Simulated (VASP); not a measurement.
# HgTe (P3_221) in VASP: further runs

Runs on HgTe. Level: r2SCAN. Tasks: single point.

Program: VASP 6.6.1. These are calculated values, not measurements. Logs are shortened: lines on timing, memory, paths and dates and some standing lists are left out, and cuts for length are marked.

**1. The cell of the first run**

Symmetry: P3_221, No. 154, trigonal system. The conventional cell has a = 4.936 Å, b = 4.936 Å, c = 9.316 Å, α = 90.00°, β = 90.00°, γ = 120.00°. Within 3.6 Å of Hg (site symmetry 2) lie 4 Te at 2.69 to 3.41 Å. Te (site symmetry 2) has 4 Hg at 2.69 to 3.41 Å within 3.6 Å.

**2. Single point, r2SCAN**

Input file POSCAR:

```
HgTe
1.0
    4.9357676072      0.0000000000      0.0000000000
   -2.4678838036      4.2745001350      0.0000000000
    0.0000000000      0.0000000000      9.3162514523
Hg Te
3 3
Direct
    0.6907653945      0.6907653945      0.0000000000
    0.3092346055      0.0000000000      0.6666666667
    0.0000000000      0.3092346055      0.3333333333
    0.5113083871      0.5113083871      0.5000000000
    0.4886916129      0.0000000000      0.1666666667
    0.0000000000      0.4886916129      0.8333333333
```

Input file INCAR.step1:

```
  PREC = Accurate
  ENCUT = 550
  ISMEAR = 0
  SIGMA = 0.05
  LREAL = False
  LASPH = True
  NELM = 120
  NBANDS = 36
  GGA = PE
  ALGO = Normal
  EDIFF = 1E-5
  LWAVE = True
  LCHARG = False
  GGA_COMPAT = False
```

Input file INCAR.step2:

```
  PREC = Accurate
  ENCUT = 550
  EDIFF = 1E-6
  ISMEAR = 0
  SIGMA = 0.05
  LREAL = False
  LASPH = True
  NELM = 120
  ALGO = Normal
  ISIF = 2
  LWAVE = False
  LCHARG = False
  METAGGA = R2SCAN
  LMIXTAU = True
  NBANDS = 36
  ISTART = 1
  GGA_COMPAT = False
```

Input file KPOINTS:

```
Automatic mesh
0
Gamma
  6 6 4
```

Potentials or basis: VASP PAW PBE potentials, release 64 (Hg, Te).

Started as:

```console
cat potpaw_PBE.64/Hg/POTCAR potpaw_PBE.64/Te/POTCAR > POTCAR
cp INCAR.step1 INCAR
mpirun -np 1 vasp_std > vasp.out
cp INCAR.step2 INCAR
mpirun -np 1 vasp_std > vasp.out
```

OUTCAR:

```text
PREC = Accurate
   ENCUT = 550
   EDIFF = 1E-6
   ISMEAR = 0
   LREAL = False
   LASPH = True
   NELM = 120
   ISIF = 2
   METAGGA = R2SCAN
   ISTART = 1

 ion  position               nearest neighbor table
   1  0.691  0.691  0.000-   5 2.69   6 2.69   5 3.41   6 3.41   6 3.77   5 3.77
   2  0.309  0.000  0.667-   6 2.69   4 2.69   6 3.41   4 3.41   6 3.77   4 3.77
   3  0.000  0.309  0.333-   5 2.69   4 2.69   5 3.41   4 3.41   5 3.77   4 3.77
   4  0.511  0.511  0.500-   2 2.69   3 2.69   2 3.41   3 3.41   3 3.77   2 3.77
   5  0.489  0.000  0.167-   3 2.69   1 2.69   3 3.41   1 3.41   3 3.77   1 3.77
   6  0.000  0.489  0.833-   2 2.69   1 2.69   2 3.41   1 3.41   2 3.77   1 3.77

  LATTYP: Found a hexagonal cell.
 ALAT       =     4.9357676072
 C/A-ratio  =     1.8874979930

  Lattice vectors:

 A1 = (   4.9357676072,   0.0000000000,   0.0000000000)
 A2 = (  -2.4678838036,   4.2745001350,   0.0000000000)
 A3 = (   0.0000000000,   0.0000000000,   9.3162514523)

Analysis of symmetry for initial positions (statically):
=====================================================================
 Subroutine PRICEL returns:
 Original cell was already a primitive cell.

 Routine SETGRP: Setting up the symmetry group for a
 hexagonal supercell.

 Subroutine GETGRP returns: Found  6 space group operations
 (whereof  2 operations were pure point group operations)
 out of a pool of 24 trial point group operations.

The static configuration has the point symmetry C_2 .
 The point group associated with its full space group is D_3 .

Analysis of symmetry for dynamics (positions and initial velocities):
=====================================================================
 Subroutine PRICEL returns:
 Original cell was already a primitive cell.

 Routine SETGRP: Setting up the symmetry group for a
 hexagonal supercell.

 Subroutine GETGRP returns: Found  6 space group operations
 (whereof  2 operations were pure point group operations)
 out of a pool of 24 trial point group operations.

The dynamic configuration has the point symmetry C_2 .
 The point group associated with its full space group is D_3 .

 Subroutine INISYM returns: Found  6 space group operations
 (whereof  2 operations are pure point group operations),
 and found     1 'primitive' translations

----------------------------------------------------------------------------------------

                                     Primitive cell

  volume of cell :     196.5537

  direct lattice vectors                    reciprocal lattice vectors
     4.935767607  0.000000000  0.000000000     0.202602732  0.116972742  0.000000000
    -2.467883804  4.274500135  0.000000000     0.000000000  0.233945483  0.000000000
     0.000000000  0.000000000  9.316251452     0.000000000  0.000000000  0.107339310

  length of vectors
     4.935767607  4.935767607  9.316251452     0.233945483  0.233945483  0.107339310

  position of ions in fractional coordinates (direct lattice)
     0.690765394  0.690765394  0.000000000
     0.309234606  0.000000000  0.666666667
     0.000000000  0.309234606  0.333333333
     0.511308387  0.511308387  0.500000000
     0.488691613  0.000000000  0.166666667
     0.000000000  0.488691613  0.833333333

  ion indices of the primitive-cell ions
   primitive index   ion index
                 1           1
                 2           2
                 3           3
                 4           4
                 5           5
                 6           6

----------------------------------------------------------------------------------------

 KPOINTS: Automatic mesh

Automatic generation of k-mesh.
 Grid dimensions read from file:
 generate k-points for:    6    6    4

 Generating k-lattice:

  Cartesian coordinates                     Fractional coordinates (reciprocal lattice)
     0.033767122  0.019495457  0.000000000     0.166666667  0.000000000  0.000000000
     0.000000000  0.038990914  0.000000000     0.000000000  0.166666667  0.000000000
     0.000000000  0.000000000  0.026834827     0.000000000  0.000000000  0.250000000

  Length of vectors
     0.038990914  0.038990914  0.026834827

  Shift w.r.t. Gamma in fractional coordinates (k-lattice)
     0.000000000  0.000000000  0.000000000

 Subroutine IBZKPT returns following result:
 ===========================================

 Found     24 irreducible k-points:

 Following reciprocal coordinates:
            Coordinates               Weight
  0.000000  0.000000  0.000000      1.000000
  0.166667  0.000000  0.000000      6.000000
  0.333333 -0.000000  0.000000      6.000000
  0.500000  0.000000  0.000000      3.000000
  0.166667  0.166667  0.000000      6.000000
  0.333333  0.166667  0.000000     12.000000
[... 16 lines left out ...]
  0.333333  0.166667  0.500000     12.000000
  0.333333  0.333333  0.500000      2.000000
   k-points           NKPTS =     24   k-points in BZ     NKDIM =     24   number of bands    NBANDS=     36
   number of dos      NEDOS =    301   number of ions     NIONS =      6
   total plane-waves  NPLWV = 115200
   dimension x,y,z NGX =    40 NGY =   40 NGZ =   72
   dimension x,y,z NGXF=    80 NGYF=   80 NGZF=  144
   ions per type =               3   3
   NGX,Y,Z   is equivalent  to a cutoff of  13.47, 13.47, 12.85 a.u.
   NGXF,Y,Z  is equivalent  to a cutoff of  26.95, 26.95, 25.70 a.u.
 SYSTEM =  unknown system
   PREC   = accura    normal or accurate (medium, high low for compatibility)
   ISTART =      1    job   : 0-new  1-cont  2-samecut
   ICHARG =      0    charge: 1-file 2-atom 10-const
   ISPIN  =      1    spin polarized calculation?
   LNONCOLLINEAR =      F non collinear calculations
   LSORBIT =      F    spin-orbit coupling
   LASPH  =      T    aspherical Exc in radial PAW
   ENCUT  =  550.0 eV  40.42 Ry    6.36 a.u.   9.44  9.44 17.81*2*pi/ulx,y,z
   NELM   =    120;   NELMIN=  2; NELMDL=  0     # of ELM steps
   EDIFF  = 0.1E-05   stopping-criterion for ELM
   LREAL  =      F    real-space projection
[... 7 lines left out ...]
   TEBEG  =    0.0;   TEEND  =   0.0 temperature during run
   PSTRESS=    0.0 pullay stress
   NELECT =      54.0000    total number of electrons
   NUPDOWN=      -1.0000    fix difference up-down
   EMIN   =  10.00;   EMAX   =-10.00  energy-range for DOS
   EFERMI =   0.00;   METHOD = LEGACY
   ISMEAR =     0;   SIGMA  =   0.05  broadening in eV -4-tet -1-fermi 0-gaus
   EFERMI_NEDOS =   21; number of points for ismear=-14 and -15
   IALGO  =     38    algorithm
   IMIX   =      4    mixing-type and parameters
     AMIX     =   0.40;   BMIX     =  1.00
     AMIX_MAG =   1.60;   BMIX_MAG =  1.00
  volume/ion in A,a.u.               =      32.76       221.07
  Fermi-wavevector in a.u.,A,eV,Ry     =   1.064255  2.011150 15.410483  1.132639
  Thomas-Fermi vector in A             =   2.199767
   LORBIT       =      0    0 simple, 1 ext, 2 COOP (PROOUT), +10 PAW based schemes
   METAGGA = R2SCAN    functional components
   LHFCALC =     F    Hartree Fock is set to
   AEXX    =    0.0000 exact exchange contribution
   IVDW    =     0    specifies the selected vdW correction
   LEPSILON=     F    determine dielectric tensor
   LRPA    =     F    only Hartree local field effects (RPA)
 non-spin polarized calculation
 Gauss-broadening in eV      SIGMA  =   0.05
  energy-cutoff  :      550.00
  volume of cell :      196.55
 maximum number of plane-waves:      5782
 NGX is ok and might be reduce to    40
   NGX = 19   NGY = 19   NGZ = 35

 number of electron      53.9999993 magnetization

 Free energy of the ion-electron system (eV)
  ---------------------------------------------------
  ext. energy  EPLUGINS =         0.00000000
  ---------------------------------------------------
  free energy    TOTEN  =      -225.08161172 eV

  energy without entropy =     -225.08161172  energy(sigma->0) =     -225.08161172

 E-fermi :   3.2167     XC(G=0):  -9.5634

 val. band max:        3.0155111743   @ k =   0.0000   0.0000   0.0000
 cond. band min:       3.9508229570   @ k =   0.0000   0.0000   0.0000
 fundamental gap:      0.9353117826
 Fermi energy:         3.2167150235

 k-point     1 :       0.0000    0.0000    0.0000
  band No.  band energies     occupation
      1      -9.3760      2.00000
      2      -8.2691      2.00000
      3      -8.2691      2.00000
      4      -4.5503      2.00000
      5      -4.5503      2.00000
      6      -4.3246      2.00000
[... 28 lines left out ...]
     35       7.4587      0.00000
     36       8.2526      0.00000

 k-point     2 :       0.1667    0.0000    0.0000
  band No.  band energies     occupation
      1      -9.2549      2.00000
      2      -8.2833      2.00000
      3      -8.2427      2.00000
      4      -4.5854      2.00000
      5      -4.5760      2.00000
      6      -4.3229      2.00000
[... 28 lines left out ...]
     35       7.8202      0.00000
     36       8.5793      0.00000

 k-point     3 :       0.3333   -0.0000    0.0000
  band No.  band energies     occupation
      1      -8.9507      2.00000
      2      -8.3635      2.00000
      3      -8.1879      2.00000
      4      -4.5923      2.00000
      5      -4.5637      2.00000
      6      -4.3183      2.00000
[... 28 lines left out ...]
     35       8.5679      0.00000
     36       9.2302      0.00000
[... 742 lines left out ...]
 k-point    23 :       0.3333    0.1667    0.5000
  band No.  band energies     occupation
      1      -8.6662      2.00000
      2      -8.5378      2.00000
      3      -8.1505      2.00000
      4      -4.8544      2.00000
      5      -4.2861      2.00000
      6      -4.1937      2.00000
[... 28 lines left out ...]
     35       9.1652      0.00000
     36       9.4785      0.00000

 k-point    24 :       0.3333    0.3333    0.5000
  band No.  band energies     occupation
      1      -8.5113      2.00000
      2      -8.5113      2.00000
      3      -8.2602      2.00000
      4      -4.8484      2.00000
      5      -4.2070      2.00000
      6      -4.2070      2.00000
[... 28 lines left out ...]
     35       8.9654      0.00000
     36       8.9654      0.00000

------------------------ aborting loop because EDIFF is reached ----------------------------------------

  FORCE on cell =-STRESS in cart. coord.  units (eV):
  Direction    XX          YY          ZZ          XY          YZ          ZX
  --------------------------------------------------------------------------------------
  -------------------------------------------------------------------------------------
  Total        0.0769267      0.0769267      3.0998587     -0.0000000     -0.0000000      0.0000000
  in kB        0.6270563      0.6270563     25.2680220     -0.0000000     -0.0000000      0.0000000
  external PRESSURE =       8.8407115 kB  Pullay stress =       0.0000000 kB

 VOLUME and BASIS-vectors are now :
 -----------------------------------------------------------------------------
  energy-cutoff  :      550.00
  volume of cell :      196.55
      direct lattice vectors                 reciprocal lattice vectors
     4.935767607  0.000000000  0.000000000     0.202602732  0.116972742  0.000000000
    -2.467883804  4.274500135  0.000000000     0.000000000  0.233945483  0.000000000
     0.000000000  0.000000000  9.316251452     0.000000000  0.000000000  0.107339310

 POSITION                                       TOTAL-FORCE (eV/Angst)
 -----------------------------------------------------------------------------------
      1.70473      2.95268      0.00000        -0.006844     -0.011854      0.000000
      1.52631      0.00000      6.21083         0.013688      0.000000     -0.000000
     -0.76316      1.32182      3.10542        -0.006844      0.011854      0.000000
      1.26185      2.18559      4.65813         0.001965      0.003404      0.000000
      2.41207      0.00000      1.55271        -0.003930     -0.000000      0.000000
     -1.20603      2.08891      7.76354         0.001965     -0.003404      0.000000
 -----------------------------------------------------------------------------------
    total drift:                                0.000000      0.000000      0.000000

  FREE ENERGIE OF THE ION-ELECTRON SYSTEM (eV)
  ---------------------------------------------------
  free  energy   TOTEN  =      -225.0816117211 eV

  energy  without entropy=     -225.0816117211  energy(sigma->0) =     -225.08161172
```

It took 18 min on 1 thread of Oxide Virtual Turin-like, shared host; peak memory 0.43 GiB.

Results:

* Free energy: -225.0816 eV
* Pressure: 0.9 GPa
* Largest force: 0.014 eV/Å
* Band gap on the k mesh: 0.94 eV

Forces on the atoms (eV/Å):
```
Hg  -0.007 -0.012  0.000
Hg   0.014  0.000  0.000
Hg  -0.007  0.012  0.000
Te   0.002  0.003  0.000
Te  -0.004  0.000  0.000
Te   0.002 -0.003  0.000
```

Stress tensor (GPa, compression positive):
```
0.06 0.00 0.00
0.00 0.06 0.00
0.00 0.00 2.53
```

Caveat: the PAW data sets were made with another functional, which shifts forces and pressure a little; spin-orbit coupling is left out, which moves the levels of the heavy elements. A k mesh can miss the band edges.

**3. Single point, r2SCAN**

POSCAR: that of step 2 with these lines changed.

```diff
@@ -2,5 +2,5 @@
 1.0
-    4.9357676072      0.0000000000      0.0000000000
-   -2.4678838036      4.2745001350      0.0000000000
-    0.0000000000      0.0000000000      9.3162514523
+    4.3998100763      0.0000000000      0.0000000000
+   -2.1999050382      3.8103472979      0.0000000000
+    0.0000000000      0.0000000000     11.7241873249
 Hg Te
```

Input file INCAR.step1:

```
SYSTEM = HgTe
PREC = Accurate
ENCUT = 550
ISMEAR = 0
SIGMA = 0.05
LREAL = .FALSE.
LASPH = .TRUE.
NELM = 120
NBANDS = 36
GGA = PE
ALGO = Normal
EDIFF = 1E-5
LWAVE = .TRUE.
LCHARG = .FALSE.
GGA_COMPAT = .FALSE.
```

Input file INCAR.step2:

```
SYSTEM = HgTe
PREC = Accurate
ENCUT = 550
EDIFF = 1E-6
ISMEAR = 0
SIGMA = 0.05
LREAL = .FALSE.
LASPH = .TRUE.
NELM = 120
ALGO = Normal
ISIF = 2
LWAVE = .FALSE.
LCHARG = .FALSE.
METAGGA = R2SCAN
LMIXTAU = .TRUE.
NBANDS = 36
ISTART = 1
GGA_COMPAT = .FALSE.
```

Input file KPOINTS:

```
Automatic mesh
0
G
  6 6 4
  0 0 0
```

Potentials or basis: VASP PAW PBE potentials, release 64 (Hg, Te).

Started as:

```console
cat potpaw_PBE.64/Hg/POTCAR potpaw_PBE.64/Te/POTCAR > POTCAR
cp INCAR.step1 INCAR
mpirun -np 1 vasp_std > vasp.out
cp INCAR.step2 INCAR
mpirun -np 1 vasp_std > vasp.out
```

It took 19 min on 1 thread of Oxide Virtual Turin-like, shared host; peak memory 0.43 GiB.

Results (log left out):

```
Free energy            : -224.9176 eV
Pressure               : -1.2 GPa
Largest force          : 0.124 eV/Å
Band gap on the k mesh : 0.16 eV (least direct gap 0.63 eV)
```

Forces in eV/Å, atoms in the order of the input:
```
Hg   0.018  0.031  0.000
Hg  -0.036  0.000  0.000
Hg   0.018 -0.031  0.000
Te  -0.062 -0.107  0.000
Te   0.124  0.000  0.000
Te  -0.062  0.107  0.000
```

Stress tensor (GPa, compression positive):
```
 0.57  0.00  0.00
 0.00  0.57  0.00
 0.00  0.00 -4.63
```

Levels at points of the mesh, in eV from the valence-band top:
```csv
k point,band 23,band 24,band 25,band 26,band 27,band 28,band 29,band 30,band 31,band 32
"(0.00, 0.00, 0.00)",-0.89,-0.89,-0.49,-0.06,-0.06,0.57,2.83,2.83,3.93,3.93
"(0.50, 0.00, 0.00)",-2.84,-1.79,-1.77,-1.03,-0.92,0.16,1.41,1.66,2.95,4.16
"(0.00, 0.00, 0.50)",-0.93,-0.91,-0.20,-0.20,0.00,1.40,1.40,3.18,3.66,4.97
"(0.50, 0.00, 0.50)",-2.59,-2.00,-1.81,-1.12,-1.03,0.69,1.09,2.50,2.54,3.35
```

Caveat: the stress differs along the axes, from -5 to 1 GPa; the PAW data sets were made with another functional, which shifts forces and pressure a little; spin-orbit coupling is left out, which moves the levels of the heavy elements.

**4. Single point, r2SCAN**

POSCAR: that of step 3 with these lines changed.

```diff
@@ -2,5 +2,5 @@
 1.0
-    4.3998100763      0.0000000000      0.0000000000
-   -2.1999050382      3.8103472979      0.0000000000
-    0.0000000000      0.0000000000     11.7241873249
+    4.8072687598      0.0000000000      0.0000000000
+   -2.4036343799      4.1632168688      0.0000000000
+    0.0000000000      0.0000000000      9.8209568528
 Hg Te
```

Input file INCAR.step1:

```
SYSTEM = HgTe
PREC = Accurate ; ENCUT = 550
ISMEAR = 0 ; SIGMA = 0.05
LREAL = .False. ; LASPH = .True.
NELM = 120 ; NBANDS = 36
GGA = PE ; ALGO = Normal
EDIFF = 1E-5 ; LWAVE = .True.
LCHARG = .False. ; GGA_COMPAT = .False.
```

Input file INCAR.step2:

```
SYSTEM = HgTe
PREC = Accurate ; ENCUT = 550
EDIFF = 1E-6 ; ISMEAR = 0
SIGMA = 0.05 ; LREAL = .False.
LASPH = .True. ; NELM = 120
ALGO = Normal ; ISIF = 2
LWAVE = .False. ; LCHARG = .False.
METAGGA = R2SCAN ; LMIXTAU = .True.
NBANDS = 36 ; ISTART = 1
GGA_COMPAT = .False.
```

Input file KPOINTS:

```
regular mesh
0
Gamma
  6 6 4
  0 0 0
```

Started as:

```console
cat potpaw_PBE.64/Hg/POTCAR potpaw_PBE.64/Te/POTCAR > POTCAR
cp INCAR.step1 INCAR
mpirun -np 1 vasp_std > vasp.out
cp INCAR.step2 INCAR
mpirun -np 1 vasp_std > vasp.out
```

It took 17 min on 1 thread of Oxide Virtual Turin-like, shared host; peak memory 0.43 GiB.

Results (log left out):

| Quantity | Value |
| --- | --- |
| Free energy | -225.2132 eV |
| Pressure | 0.6 GPa |
| Largest force | 0.045 eV/Å |
| Band gap on the k mesh | 1.01 eV |

Forces on the atoms (eV/Å):
```
Hg  -0.008 -0.013  0.000
Hg   0.015  0.000  0.000
Hg  -0.008  0.013  0.000
Te   0.023  0.039  0.000
Te  -0.045  0.000  0.000
Te   0.023 -0.039  0.000
```

Stress tensor (GPa, compression positive):
```
0.08 0.00 0.00
0.00 0.08 0.00
0.00 0.00 1.61
```

Levels at points of the mesh, in eV from the valence-band top:
| k point | band 23 | band 24 | band 25 | band 26 | band 27 | band 28 | band 29 | band 30 | band 31 | band 32 |
| --- | --- | --- | --- | --- | --- | --- | --- | --- | --- | --- |
| (0.00, 0.00, 0.00) | -1.45 | -1.45 | -0.25 | -0.25 | 0.00 | 1.01 | 2.29 | 2.29 | 3.21 | 3.21 |
| (0.50, 0.00, 0.00) | -2.16 | -2.15 | -1.22 | -1.08 | -0.73 | 1.39 | 1.96 | 2.23 | 2.95 | 4.89 |
| (0.00, 0.00, 0.50) | -1.47 | -1.47 | -0.34 | -0.34 | -0.02 | 1.82 | 1.82 | 2.25 | 2.51 | 4.15 |
| (0.50, 0.00, 0.50) | -2.26 | -2.07 | -2.01 | -1.05 | -0.56 | 1.54 | 1.95 | 2.69 | 3.19 | 4.08 |

Caveat: the PAW data sets were made with another functional, which shifts forces and pressure a little; spin-orbit coupling is left out, which moves the levels of the heavy elements. A k mesh can miss the band edges.

**5. The runs side by side**

```csv
cell,gap on the mesh (eV),pressure (GPa),largest force (eV/Å)
"a = 4.936, b = 4.936, c = 9.316 Å, angles 90.0, 90.0, 120.0°, 6 atoms",0.94,0.9,0.01
"a = 4.400, b = 4.400, c = 11.724 Å, angles 90.0, 90.0, 120.0°, 6 atoms",0.16,-1.2,0.12
"a = 4.807, b = 4.807, c = 9.821 Å, angles 90.0, 90.0, 120.0°, 6 atoms",1.01,0.6,0.05
```

Alike in all rows: task single point; level r2SCAN; potentials or basis VASP PAW PBE potentials, release 64 (Hg, Te); no spin polarisation; k mesh 6 × 6 × 4; cutoff (eV) 550; smearing gaussian 0.05 eV.

Caveats: the PAW data sets were made with another functional, which shifts forces and pressure a little; spin-orbit coupling is left out, which moves the levels of the heavy elements; the stress differs along the axes, from -5 to 1 GPa (at least some runs).

Absolute energies hang on the potentials; compare differences alone.
